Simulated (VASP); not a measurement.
Runs of VASP 6.6.1 on La. The structure is that of space group P6_3/mmc (No. 194), or close to it. The cells are those of the table. 

| task | level | cell | cutoff (eV) | gap on the mesh (eV) | pressure (GPa) | relaxed volume (Å³/atom) |
| --- | --- | --- | --- | --- | --- | --- |
| relaxation of cell and atoms | PBEsol | relaxed from a = 3.770, b = 3.770, c = 12.159 Å, angles 90.0, 90.0, 120.0°, 4 atoms | 600 | none | 0.0 | 34.34 |
| single point | PBEsol | a = 3.666, b = 3.666, c = 11.775 Å, angles 90.0, 90.0, 120.0°, 4 atoms | 520 | none | 0.1 | - |
| relaxation of cell and atoms | RPBE | relaxed from a = 3.770, b = 3.770, c = 12.159 Å, angles 90.0, 90.0, 120.0°, 4 atoms | 600 | none | 0.0 | (a) |
| single point | RPBE | a = 3.832, b = 3.832, c = 12.347 Å, angles 90.0, 90.0, 120.0°, 4 atoms | 520 | none | 0.0 | - |

Alike in all rows: potentials or basis VASP PAW PBE potentials, release 64 (La); no spin polarisation; k mesh 6 × 6 × 2; smearing gaussian 0.1 eV.

Problem. Fill in the values left out.

Solution. (a) 39.33.

Caveats: the PAW data sets were made with another functional, which shifts forces and pressure a little; spin-orbit coupling is left out, which moves the levels of the heavy elements.

A k mesh can miss the band edges, and the runs leave out spin-orbit coupling on La.

A gap of «none» marks levels without a gap at the run's occupations.

Wall time of the runs with 4 atoms in the input: PBEsol single point, 1.7 min; RPBE single point, 1.7 min; RPBE cell relaxation, 3.8 min; PBEsol cell relaxation, 5.8 min. They ran on one MPI rank of AMD EPYC 7R13 (Zen 3). Launch command: `mpirun -np 1 vasp_std > vasp.out`. Each time covers all that its run computed. The hosts were shared with other jobs, which can slow a run.
